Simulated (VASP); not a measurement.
Wanted: the native input for a VASP 6.6.1 run.

| Property | Result |
| --- | --- |
| Task | relaxation of cell and atoms |
| Functional | PBE |
| Potentials or basis | VASP PAW PBE potentials, release 64 (Ga_d, As) |
| Cutoff | 500 eV |
| k mesh | 5 × 5 × 5 |
| Occupations | gaussian, width 0.2 eV |
| Spin | no spin polarisation |
| Dipole correction | no |
| Further INCAR settings | ALGO = Normal; EDIFF = 1e-07; IBRION = 2; EDIFFG = -0.08; NSW = 36; ISIF = 3 |

The structure of GaAs2 lies in POSCAR:

```
GaAs2
1.0
    4.5817075900      0.0000000000      0.0000000000
   -2.2908537900      3.9678751600      0.0000000000
    0.0000000000      0.0000000000      4.3335155300
Ga As
1 2
Direct
    0.0000000000      0.0000000000      0.5000000000
    0.3333333300      0.6666666700      0.0000000000
    0.6666666700      0.3333333300      0.0000000000
```

The cell was generated, and may not be a known phase.

The input as run:

INCAR

```
SYSTEM = GaAs2
ALGO = Normal
EDIFF = 1E-7
EDIFFG = -0.08
ENCUT = 500
GGA = PE
GGA_COMPAT = .False.
IBRION = 2
ISIF = 3
ISMEAR = 0
LASPH = .True.
LCHARG = .False.
LREAL = .False.
LWAVE = .False.
NELM = 120
NELMIN = 4
NSW = 36
PREC = Accurate
SIGMA = 0.2
```

KPOINTS

```
k-points
0
Gamma
  5 5 5
  0 0 0
```

Potentials or basis: VASP PAW PBE potentials, release 64 (Ga_d, As).

The run is started by

```console
$ cat potpaw_PBE.64/Ga_d/POTCAR potpaw_PBE.64/As/POTCAR > POTCAR
$ mpirun -np 1 vasp_std > vasp.out
```

It gave:

```yaml
Relaxed_volume: 19.95 Å³/atom
Relaxed_cell: a = 4.813 Å, b = 4.813 Å, c = 2.984 Å, α = 90.00°, β = 90.00°, γ = 120.00°
Space_group_after_relaxing_to_0.1_Å: P6/mmm (No. 191)
Energy_gained_by_relaxing: 102.9 meV/atom
Ionic_steps: 22
Pressure_after_relaxing: 0.3 GPa
Band_gap_on_the_k_mesh: zero (an odd number of electrons rules out a gap without spin polarisation)
```

Caveat: the volume moved by over 15 % at a fixed basis, so the end points are rough; an odd number of electrons without spin polarisation forces a metal; a magnetic or distorted state may lie lower.

It took 6.3 min on 1 thread of Intel Xeon 8481C, on a shared host, peak memory 0.21 GiB.
